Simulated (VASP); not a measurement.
AlGe4As (an interface model), 12 atoms in the cell. The cell holds layers of an interface, 12 atoms: a = 4.012 Å, b = 5.674 Å, c = 12.040 Å, α = 90.00°, β = 90.00°, γ = 90.00°. 

* Program: VASP 6.6.1
* Task: single point
* Functional: PBEsol
* Potentials or basis: VASP PAW PBE potentials, release 64 (Al, Ge_d, As)
* Cutoff: 520 eV
* k mesh: 4 × 3 × 1
* Occupations: fermi-dirac, width 0.05 eV
* Spin: no spin polarisation
* Dipole correction: no
* Further INCAR settings: ALGO = Normal; EDIFF = 1e-06; NBANDS = 76

Potentials or basis: VASP PAW PBE potentials, release 64 (Al, Ge_d, As).

Launch:

```sh
$ cat potpaw_PBE.64/Al/POTCAR potpaw_PBE.64/Ge_d/POTCAR potpaw_PBE.64/As/POTCAR > POTCAR
$ mpirun -np 1 vasp_std > vasp.out
```

Hardware: 1 thread of Oxide Virtual Turin-like Processor, on a shared host.

Problem. How long does it take, and how much memory?

Solution. Wall time 3 min on 1 thread of Oxide Virtual Turin-like Processor (shared host), peak memory 0.35 GiB. Counts: scf iterations 16, k points 7.
